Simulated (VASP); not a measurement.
# CdTe in VASP: single point with PBEsol

Aim: the single point of CdTe with PBEsol.

All numbers are computed with VASP 6.6.1; they aren't measurements. Logs are shortened: lines on timing, memory, paths and dates and some standing lists are left out, and cuts for length are marked.

**1. The cell of the first run**

The cell holds layers a few Å apart, 6 atoms: a = 4.589 Å, b = 4.589 Å, c = 11.430 Å, α = 90.00°, β = 90.00°, γ = 120.00°.

**2. Single point, PBEsol**

Contents of INCAR:

```
PREC = Accurate ; ENCUT = 520
EDIFF = 1E-6 ; ISMEAR = 0
SIGMA = 0.05 ; LREAL = False
LASPH = True ; NELM = 100
ALGO = Normal ; ISIF = 2
LWAVE = False ; LCHARG = False
LDIPOL = True ; IDIPOL = 3
DIPOL = 0.5 0.5 0.500 ; GGA = PS
NBANDS = 36
```

Contents of KPOINTS:

```
Automatic mesh
0
Gamma
  6 6 1
```

Contents of POSCAR:

```
CdTe
1.0
    4.5886584790      0.0000000000      0.0000000000
   -2.2943292395      3.9738948121      0.0000000000
    0.0000000000      0.0000000000     11.4299039080
Te Cd
3 3
Direct
    0.0000000000      0.0000000000      0.1312346991
    0.3333333333      0.6666666667      0.4590260777
    0.6666666667      0.3333333333      0.7868174563
    0.3333333333      0.6666666667      0.2131825437
    0.6666666667      0.3333333333      0.5409739223
    0.0000000000      0.0000000000      0.8687653009
```

Potentials or basis: VASP PAW PBE potentials, release 64 (Te, Cd).

Launch:

```bash
> cat potpaw_PBE.64/Te/POTCAR potpaw_PBE.64/Cd/POTCAR > POTCAR
> mpirun -np 1 vasp_std > vasp.out
```

OUTCAR:

```text
PREC = Accurate
   ENCUT = 520
   EDIFF = 1E-6
   ISMEAR = 0
   LREAL = False
   LASPH = True
   NELM = 100
   ISIF = 2
   GGA = PS

 ion  position               nearest neighbor table
   1  0.000  0.000  0.131-   4 2.81   4 2.81   4 2.81   6 3.00
   2  0.333  0.667  0.459-   5 2.81   5 2.81   5 2.81   4 2.81
   3  0.667  0.333  0.787-   6 2.81   6 2.81   6 2.81   5 2.81
   4  0.333  0.667  0.213-   1 2.81   1 2.81   1 2.81   2 2.81
   5  0.667  0.333  0.541-   2 2.81   2 2.81   2 2.81   3 2.81
   6  0.000  0.000  0.869-   3 2.81   3 2.81   3 2.81   1 3.00

  LATTYP: Found a hexagonal cell.
 ALAT       =     4.5886584790
 C/A-ratio  =     2.4909031605

  Lattice vectors:

 A1 = (   4.5886584790,   0.0000000000,   0.0000000000)
 A2 = (  -2.2943292395,   3.9738948121,   0.0000000000)
 A3 = (   0.0000000000,   0.0000000000,  11.4299039080)

Analysis of symmetry for initial positions (statically):
=====================================================================
 Subroutine PRICEL returns:
 Original cell was already a primitive cell.

 Routine SETGRP: Setting up the symmetry group for a
 hexagonal supercell.

 Subroutine GETGRP returns: Found  6 space group operations
 (whereof  6 operations were pure point group operations)
 out of a pool of 24 trial point group operations.

The static configuration has the point symmetry C_3v.

Analysis of symmetry for dynamics (positions and initial velocities):
=====================================================================
 Subroutine PRICEL returns:
 Original cell was already a primitive cell.

 Routine SETGRP: Setting up the symmetry group for a
 hexagonal supercell.

 Subroutine GETGRP returns: Found  6 space group operations
 (whereof  6 operations were pure point group operations)
 out of a pool of 24 trial point group operations.

The dynamic configuration has the point symmetry C_3v.

 Subroutine INISYM returns: Found  6 space group operations
 (whereof  6 operations are pure point group operations),
 and found     1 'primitive' translations

----------------------------------------------------------------------------------------

                                     Primitive cell

  volume of cell :     208.4225

  direct lattice vectors                    reciprocal lattice vectors
     4.588658479  0.000000000  0.000000000     0.217928618  0.125821146  0.000000000
    -2.294329240  3.973894812  0.000000000     0.000000000  0.251642292  0.000000000
     0.000000000  0.000000000 11.429903908     0.000000000  0.000000000  0.087489799

  length of vectors
     4.588658479  4.588658479 11.429903908     0.251642292  0.251642292  0.087489799

  position of ions in fractional coordinates (direct lattice)
     0.000000000  0.000000000  0.131234699
     0.333333333  0.666666667  0.459026078
     0.666666667  0.333333333  0.786817456
     0.333333333  0.666666667  0.213182544
     0.666666667  0.333333333  0.540973922
     0.000000000  0.000000000  0.868765301

  ion indices of the primitive-cell ions
   primitive index   ion index
                 1           1
                 2           2
                 3           3
                 4           4
                 5           5
                 6           6

----------------------------------------------------------------------------------------

 KPOINTS: Automatic mesh

Automatic generation of k-mesh.
 Grid dimensions read from file:
 generate k-points for:    6    6    1

 Generating k-lattice:

  Cartesian coordinates                     Fractional coordinates (reciprocal lattice)
     0.036321436  0.020970191  0.000000000     0.166666667  0.000000000  0.000000000
     0.000000000  0.041940382  0.000000000     0.000000000  0.166666667  0.000000000
     0.000000000  0.000000000  0.087489799     0.000000000  0.000000000  1.000000000

  Length of vectors
     0.041940382  0.041940382  0.087489799

  Shift w.r.t. Gamma in fractional coordinates (k-lattice)
     0.000000000  0.000000000  0.000000000

 Subroutine IBZKPT returns following result:
 ===========================================

 Found      7 irreducible k-points:

 Following reciprocal coordinates:
            Coordinates               Weight
  0.000000  0.000000  0.000000      1.000000
  0.166667  0.000000  0.000000      6.000000
  0.333333  0.000000  0.000000      6.000000
  0.500000 -0.000000  0.000000      3.000000
  0.166667  0.166667  0.000000      6.000000
  0.333333  0.166667  0.000000     12.000000
  0.333333  0.333333  0.000000      2.000000
   k-points           NKPTS =      7   k-points in BZ     NKDIM =      7   number of bands    NBANDS=     36
   number of dos      NEDOS =    301   number of ions     NIONS =      6
   total plane-waves  NPLWV = 116640
   dimension x,y,z NGX =    36 NGY =   36 NGZ =   90
   dimension x,y,z NGXF=    72 NGYF=   72 NGZF=  180
   ions per type =               3   3
   NGX,Y,Z   is equivalent  to a cutoff of  13.04, 13.04, 13.09 a.u.
   NGXF,Y,Z  is equivalent  to a cutoff of  26.09, 26.09, 26.18 a.u.
 SYSTEM =  unknown system
   PREC   = accura    normal or accurate (medium, high low for compatibility)
   ISTART =      0    job   : 0-new  1-cont  2-samecut
   ICHARG =      2    charge: 1-file 2-atom 10-const
   ISPIN  =      1    spin polarized calculation?
   LNONCOLLINEAR =      F non collinear calculations
   LSORBIT =      F    spin-orbit coupling
   LASPH  =      T    aspherical Exc in radial PAW
   ENCUT  =  520.0 eV  38.22 Ry    6.18 a.u.   8.53  8.53 21.25*2*pi/ulx,y,z
   NELM   =    100;   NELMIN=  2; NELMDL= -5     # of ELM steps
   EDIFF  = 0.1E-05   stopping-criterion for ELM
   LREAL  =      F    real-space projection
   EDIFFG = 0.1E-04   stopping-criterion for IOM
   NSW    =      0    number of steps for IOM
   IBRION =     -1    ionic relax: 0-MD 1-quasi-New 2-CG
   NFREE  =      0    steps in history (QN), initial steepest desc. (CG)
   ISIF   =      2    stress and relaxation
   ISYM   =      2    0-nonsym 1-usesym 2-fastsym
   POTIM  = 0.5000    time-step for ionic-motion
   TEBEG  =    0.0;   TEEND  =   0.0 temperature during run
   PSTRESS=    0.0 pullay stress
   NELECT =      54.0000    total number of electrons
   NUPDOWN=      -1.0000    fix difference up-down
   EMIN   =  10.00;   EMAX   =-10.00  energy-range for DOS
   EFERMI =   0.00;   METHOD = LEGACY
   ISMEAR =     0;   SIGMA  =   0.05  broadening in eV -4-tet -1-fermi 0-gaus
   EFERMI_NEDOS =   21; number of points for ismear=-14 and -15
   IALGO  =     38    algorithm
   IMIX   =      4    mixing-type and parameters
     AMIX     =   0.40;   BMIX     =  1.00
     AMIX_MAG =   1.60;   BMIX_MAG =  1.00
  volume/ion in A,a.u.               =      34.74       234.42
  Fermi-wavevector in a.u.,A,eV,Ry     =   1.043657  1.972226 14.819741  1.089220
  Thomas-Fermi vector in A             =   2.178376
   LORBIT       =      0    0 simple, 1 ext, 2 COOP (PROOUT), +10 PAW based schemes
   GGA     = PS    functional components
   LHFCALC =     F    Hartree Fock is set to
   AEXX    =    0.0000 exact exchange contribution
   IVDW    =     0    specifies the selected vdW correction
   LEPSILON=     F    determine dielectric tensor
   LRPA    =     F    only Hartree local field effects (RPA)
 non-spin polarized calculation
 Gauss-broadening in eV      SIGMA  =   0.05
  energy-cutoff  :      520.00
  volume of cell :      208.42
 maximum number of plane-waves:      5631
 NGX is ok and might be reduce to    36
   NGX = 17   NGY = 17   NGZ = 43

 dipolmoment           0.000000      0.000000      0.000071 electrons x Angstroem

 number of electron      54.0000020 magnetization

 dipolmoment           0.000000      0.000000     -0.014030 electrons x Angstroem

 Free energy of the ion-electron system (eV)
  ---------------------------------------------------
  ext. energy  EPLUGINS =         0.00000000
  ---------------------------------------------------
  free energy    TOTEN  =       -16.35896202 eV

  energy without entropy =      -16.35896202  energy(sigma->0) =      -16.35896202

 E-fermi :   2.3414     XC(G=0):  -8.6865

 val. band max:        2.0656830266   @ k =   0.0000   0.0000   0.0000
 cond. band min:       2.6250402820   @ k =   0.0000   0.0000   0.0000
 fundamental gap:      0.5593572555
 Fermi energy:         2.3414075714

 k-point     1 :       0.0000    0.0000    0.0000
  band No.  band energies     occupation
      1      -9.1256      2.00000
      2      -8.8747      2.00000
      3      -8.6569      2.00000
      4      -6.2296      2.00000
      5      -6.2296      2.00000
      6      -6.1761      2.00000
[... 28 lines left out ...]
     35       7.1701      0.00000
     36       7.2941      0.00000

 k-point     2 :       0.1667    0.0000    0.0000
  band No.  band energies     occupation
      1      -9.0414      2.00000
      2      -8.8190      2.00000
      3      -8.5988      2.00000
      4      -6.2075      2.00000
      5      -6.1851      2.00000
      6      -6.1642      2.00000
[... 28 lines left out ...]
     35       7.0998      0.00000
     36       7.5382      0.00000

 k-point     3 :       0.3333    0.0000    0.0000
  band No.  band energies     occupation
      1      -8.8675      2.00000
      2      -8.7120      2.00000
      3      -8.4848      2.00000
      4      -6.1662      2.00000
      5      -6.1533      2.00000
      6      -6.1116      2.00000
[... 28 lines left out ...]
     35       7.7138      0.00000
     36       8.0512      0.00000

 k-point     4 :       0.5000   -0.0000    0.0000
  band No.  band energies     occupation
      1      -8.7773      2.00000
      2      -8.6629      2.00000
      3      -8.4292      2.00000
      4      -6.1479      2.00000
      5      -6.1436      2.00000
      6      -6.0945      2.00000
[... 28 lines left out ...]
     35       8.0420      0.00000
     36       8.3896      0.00000

 k-point     5 :       0.1667    0.1667    0.0000
  band No.  band energies     occupation
      1      -8.9122      2.00000
      2      -8.7377      2.00000
      3      -8.5133      2.00000
      4      -6.1784      2.00000
      5      -6.1530      2.00000
      6      -6.1272      2.00000
[... 28 lines left out ...]
     35       7.2334      0.00000
     36       7.3492      0.00000

 k-point     6 :       0.3333    0.1667    0.0000
  band No.  band energies     occupation
      1      -8.7801      2.00000
      2      -8.6611      2.00000
      3      -8.4308      2.00000
      4      -6.1489      2.00000
      5      -6.1325      2.00000
      6      -6.1070      2.00000
[... 28 lines left out ...]
     35       7.8900      0.00000
     36       8.2180      0.00000

 k-point     7 :       0.3333    0.3333    0.0000
  band No.  band energies     occupation
      1      -8.7378      2.00000
      2      -8.6358      2.00000
      3      -8.4054      2.00000
      4      -6.1384      2.00000
      5      -6.1168      2.00000
      6      -6.1109      2.00000
[... 28 lines left out ...]
     35       8.7823      0.00000
     36       8.8071      0.00000

------------------------ aborting loop because EDIFF is reached ----------------------------------------

 vacuum level on the upper side and lower side of the slab       (xc-potential included)        -5.671        -5.910

  FORCE on cell =-STRESS in cart. coord.  units (eV):
  Direction    XX          YY          ZZ          XY          YZ          ZX
  --------------------------------------------------------------------------------------
  -------------------------------------------------------------------------------------
  Total        0.2613409      0.2613409     -1.8120867      0.0000000      0.0000000      0.0000000
  in kB        2.0089691      2.0089691    -13.9298000      0.0000000      0.0000000      0.0000000
  external PRESSURE =      -3.3039539 kB  Pullay stress =       0.0000000 kB

 VOLUME and BASIS-vectors are now :
 -----------------------------------------------------------------------------
  energy-cutoff  :      520.00
  volume of cell :      208.42
      direct lattice vectors                 reciprocal lattice vectors
     4.588658479  0.000000000  0.000000000     0.217928618  0.125821146  0.000000000
    -2.294329240  3.973894812  0.000000000     0.000000000  0.251642292  0.000000000
     0.000000000  0.000000000 11.429903908     0.000000000  0.000000000  0.087489799

 POSITION                                       TOTAL-FORCE (eV/Angst)
 -----------------------------------------------------------------------------------
      0.00000      0.00000      1.50000         0.000000     -0.000000     -0.579695
     -0.00000      2.64926      5.24662        -0.000000      0.000000      0.102438
      2.29433      1.32463      8.99325         0.000000     -0.000000      0.180137
     -0.00000      2.64926      2.43666         0.000000      0.000000     -0.081126
      2.29433      1.32463      6.18328         0.000000      0.000000     -0.058225
      0.00000      0.00000      9.92990        -0.000000      0.000000      0.436471
 -----------------------------------------------------------------------------------
    total drift:                                0.000000     -0.000000     -0.130836

  FREE ENERGIE OF THE ION-ELECTRON SYSTEM (eV)
  ---------------------------------------------------
  free  energy   TOTEN  =       -16.3589620236 eV

  energy  without entropy=      -16.3589620236  energy(sigma->0) =      -16.35896202

 vacuum level on the upper side and lower side of the slab         0.174        -0.077
```

It took 2.7 min on 1 thread of Intel Xeon 8259CL, shared host; peak memory 0.34 GiB.

What came out:

```
Free energy            : -16.3590 eV
Largest force          : 0.580 eV/Å
Band gap on the k mesh : 0.56 eV
```

Forces in eV/Å, atoms in the order of the input:
```
Te   0.000  0.000 -0.580
Te   0.000  0.000  0.102
Te   0.000  0.000  0.180
Cd   0.000  0.000 -0.081
Cd   0.000  0.000 -0.058
Cd   0.000  0.000  0.436
```

Levels at points of the mesh, in eV from the valence-band top:
| k point | band 23 | band 24 | band 25 | band 26 | band 27 | band 28 | band 29 | band 30 | band 31 | band 32 |
| --- | --- | --- | --- | --- | --- | --- | --- | --- | --- | --- |
| (0.00, 0.00, 0.00) | -0.51 | -0.51 | -0.05 | 0.00 | 0.00 | 0.56 | 1.77 | 1.90 | 4.37 | 4.57 |
| (0.50, 0.00, 0.00) | -1.84 | -1.69 | -1.54 | -1.19 | -1.02 | 2.41 | 2.51 | 2.64 | 2.75 | 4.37 |

Caveat: the k points lie up to 0.55 Å⁻¹ apart; semilocal functionals underestimate gaps, and a narrow one can read as zero; the PAW data sets were made with another functional, which shifts forces and pressure a little; spin-orbit coupling is left out, which moves the levels of the heavy elements.
